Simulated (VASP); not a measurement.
Here is a VASP 6.6.1 calculation.

INCAR

```
SYSTEM = MnH4
ALGO     = Normal         ! electronic algorithm
EDIFF    = 1E-6           ! SCF threshold, eV
ENCUT    = 500            ! plane-wave cutoff, eV
GGA      = PE             ! functional
GGA_COMPAT= .FALSE.      
ISIF     = 2              ! what is computed and relaxed
ISMEAR   = 0              ! smearing method
ISPIN    = 2              ! spin polarisation
LASPH    = .TRUE.         ! aspherical terms in the spheres
LCHARG   = .FALSE.        ! write CHGCAR
LMAXMIX  = 4              ! l up to which the mixer works
LORBIT   = 11             ! projections on sites
LREAL    = .FALSE.        ! projectors in reciprocal space
LWAVE    = .FALSE.        ! write WAVECAR
MAGMOM   = 4 0 0 0 0      ! initial moments
NBANDS   = 20             ! bands
NELM     = 200            ! most SCF steps
PREC     = Accurate       ! precision mode
SIGMA    = 0.15           ! smearing width, eV
```

The input KPOINTS:

```
k-points
0
G
  5 5 5
  0 0 0
```

Contents of POSCAR:

```
MnH4
1.0
   -1.7368674933      1.7368674933      2.7104811518
    1.7368674933     -1.7368674933      2.7104811518
    1.7368674933      1.7368674933     -2.7104811518
Mn H
1 4
Direct
    0.0000000000      0.0000000000      0.0000000000
    0.7500000000      0.2500000000      0.5000000000
    0.5711684694      0.5711684694      0.0000000000
    0.4288315306      0.4288315306      0.0000000000
    0.2500000000      0.7500000000      0.5000000000
```

Potentials or basis: VASP PAW PBE potentials, release 64 (Mn_pv, H).

The run is started by

```console
$ cat potpaw_PBE.64/Mn_pv/POTCAR potpaw_PBE.64/H/POTCAR > POTCAR
$ mpirun -np 1 vasp_std > vasp.out
```

(1) Predict the site moments.

(2) Predict the largest force.

Results:

(1) Mn +4.26; H -0.01, +0.03 (each value once) μB.

(2) 0.023 eV/Å.

Caveat: the k points lie up to 0.43 Å⁻¹ apart.

Timing: the PBE single point behind this (5 atoms in its input) took 27 s of wall time on one MPI rank of Intel Xeon 8481C. The host was shared with other jobs, which can slow a run.
